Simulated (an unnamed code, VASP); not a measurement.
# Na2WF6 in VASP and in the unnamed code

```
Na W F
1.0
     0.00000    4.07394    4.07394
     4.07394    0.00000    4.07394
     4.07394    4.07394    0.00000
Na W F
2 1 6
Direct
  0.25000 0.25000 0.25000
  0.75000 0.75000 0.75000
  0.00000 0.00000 0.00000
  0.75764 0.24236 0.24236
  0.24236 0.75764 0.75764
  0.24236 0.75764 0.24236
  0.75764 0.24236 0.75764
  0.24236 0.24236 0.75764
  0.75764 0.75764 0.24236
```

Change from the starting cell: ordered vacancies on the cation sites of perovskite (Fm-3m, No. 225).

Alike in both runs: functional PBE; k mesh 4 × 4 × 4; occupations gaussian, width 0.1 eV; collinear spin.

The unnamed code relaxed the structure, and its values are those at the end. VASP's run is a single point on that final structure, the one shown.

|  | VASP | unnamed code |
| --- | --- | --- |
| version | VASP 6.6.1 | unnamed code |
| potentials or method | VASP PAW PBE potentials, release 64 (Na_pv, W_sv, F) | scalar-relativistic, plane waves, PAW |
| plane-wave cutoff (eV) | 520 | 420 |
| valence electrons in the cell | 70 | 74 |

|  | VASP | unnamed code | unnamed code less VASP |
| --- | --- | --- | --- |
| gap on the k mesh at the Fermi level (eV) | none | none | - |
| pressure (GPa) | 1.0 | 0.3 | -0.70 |
| rms of the force components (eV/Å) | 0.097 | 0.001 | -0.0961 |
| net moment per atom (μB) | 0.22 | 0.22 | 0.000 |
| size of the moment on the site where the two differ most (μB) | 1.58 | 0.90 | -0.677 |

Site moments also hang on the region over which each program counts them. A gap of «none» marks a metal or a gap that the smearing closes. VASP's potentials hold 70 valence electrons a cell and the unnamed code's 74, so a difference there can come from the potentials and not from the codes. The unnamed code's warnings: no starting moments.

Neither program's run includes spin-orbit coupling.

Time and hardware:

|  | VASP | unnamed code |
| --- | --- | --- |
| wall time | not given | 44 s |
| run on | 1 core | 1 thread |
| processor | Intel Xeon 6975P-C (Granite Rapids) | Arm Neoverse V1 |
| launch command | `mpirun -np 1 vasp_std > vasp.out` | `dft run input.yaml --threads 1 --pin off --max-ram 2048MiB --backend cpu --events-out ev --progress --plain --runs-dir out` |

Each run was timed once on a shared host, so it is rough. The unnamed code's time covers its whole relaxation, of 7 steps. The unnamed code was a development build.
